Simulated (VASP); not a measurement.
MnH4:

```xyz
5
Lattice="4.2501 0.0000 0.0000 -2.1250 3.6807 0.0000 0.0000 0.0000 3.3075" Properties=species:S:1:pos:R:3 pbc="T T T"
Mn    2.1250    1.2269    1.6538
H    -1.3039    3.2066    1.6538
H     0.0000    0.9482    1.6538
H     1.3039    3.2066    1.6538
H     0.0000    0.0000    0.0000
```

The cell was generated, and may not be a known phase.

* Program: VASP 6.6.1
* Task: relaxation of cell and atoms
* Functional: PBE
* Potentials or basis: VASP PAW PBE potentials, release 64 (Mn_pv, H)
* Cutoff: 500 eV
* k mesh: 3 × 3 × 4
* Occupations: gaussian, width 0.15 eV
* Spin: collinear spin, ferromagnetic start
* Starting moments: [4.0, 0.0, 0.0, 0.0, 0.0] μB

At the start: pressure -14.8 GPa; volume 10.35 Å³/atom.

Task: Where does the relaxation end?

Result: Over 11 steps the energy falls by 429.0 meV/atom and the volume is 5.79 Å³/atom (-44.0 %); space group P-6m2 (No. 187, to 0.1 Å) before and after; moment 2.63 μB per cell.

The path:
```csv
step,energy change (eV),largest force (eV/Å),pressure (GPa),volume (Å³)
1,0.0000,0.4770,-14.85,51.74
2,-0.7634,0.6302,-14.18,44.86
3,-1.6894,1.0321,10.28,27.68
4,-1.7778,0.9361,-1.84,32.17
5,-1.7843,0.9563,1.38,30.99
6,-1.9603,0.5923,1.31,30.07
7,-2.1005,0.0501,0.65,28.52
8,-2.1027,0.0344,1.20,28.29
9,-2.1277,0.0228,0.58,28.61
10,-2.1381,0.0080,-2.22,29.27
11,-2.1451,0.0133,-0.28,28.97
```

Final structure:
```yaml
crystal:
  lattice:
    - [3.44170, 0.00000, 0.00000]
    - [-1.72085, 2.98060, 0.00000]
    - [0.00000, 0.00000, 2.82395]
  atoms:
    - { symbol: Mn, position: [0.66667, 0.33333, 0.50000] }
    - { symbol: H, position: [0.17692, 0.82308, 0.50000] }
    - { symbol: H, position: [0.17692, 0.35384, 0.50000] }
    - { symbol: H, position: [0.64616, 0.82308, 0.50000] }
    - { symbol: H, position: [0.00000, 0.00000, 0.00000] }
```

Caveat: the k points lie up to 0.70 Å⁻¹ apart in the final cell; the volume moved by over 15 % at a fixed basis, so the end points are rough.

Run time: the PBE cell relaxation behind this (5 atoms in its input) took 4 min of wall time on one MPI rank of Intel Xeon 8481C. Launch command: `mpirun -np 1 vasp_std > vasp.out`. The host was shared, so the time is rough.
